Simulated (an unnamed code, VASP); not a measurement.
MnSb: VASP beside the unnamed code

```
Sb Mn
1.0
     4.15000    0.00000    0.00000
    -2.07500    3.59401    0.00000
     0.00000    0.00000    5.78000
Sb Mn
2 2
Direct
  0.66667 0.33333 0.75000
  0.33333 0.66667 0.25000
  0.00000 0.00000 0.50000
  0.00000 0.00000 0.00000
```

Alike in both runs: task relaxation of cell and atoms; functional RPBE; k mesh 7 × 7 × 5; occupations fermi-dirac, width 0.05 eV; collinear spin.

|  | VASP | unnamed code |
| --- | --- | --- |
| version | VASP 6.6.1 | unnamed code |
| potentials or method | VASP PAW PBE potentials, release 64 (Sb, Mn_pv) | unnamed-code PAW |
| plane-wave cutoff (eV) | 600 | 420 |
| valence electrons in the cell | 36 | 60 |

The unnamed code gave:

- net moment per atom (μB): 1.68
- size of the moment on the site where the two differ most (μB): 3.45
- relaxed volume (Å³/atom): 21.34
- relaxed length of the cell vector where the two differ most in proportion (Å): 5.698

**Question.** Which values does VASP return?

**Answer.** net moment per atom (μB): 1.68; size of the moment on the site where the two differ most (μB): 3.41; relaxed volume (Å³/atom): 21.31; relaxed length of the cell vector where the two differ most in proportion (Å): 5.692.

VASP's potentials were made for PBE, not for RPBE. Site moments also hang on the region over which each program counts them. VASP's potentials hold 36 valence electrons a cell and the unnamed code's 60, so a difference there can come from the potentials and not from the codes.

Neither program's run includes spin-orbit coupling. Noted on the unnamed code's run: the plane-wave basis is chosen anew once the cell has moved, so the energies of steps on either side of that aren't comparable.

How long it took:

|  | VASP | unnamed code |
| --- | --- | --- |
| wall time | not given | 35 s |
| run on | 1 core | 2 threads |
| processor | Intel Xeon 6975P-C (Granite Rapids) | Arm Neoverse V1 |
| launch command | `mpirun -np 1 vasp_std > vasp.out` | `dft run input.yaml --threads 2 --pin off --max-ram 5120MiB --backend cpu --events-out ev --progress --plain --runs-dir out` |

Each run was timed once on a shared host, so it is rough. The unnamed code's time covers its whole relaxation, of 5 steps. The unnamed code was a development build. These times show the scale of the cost.
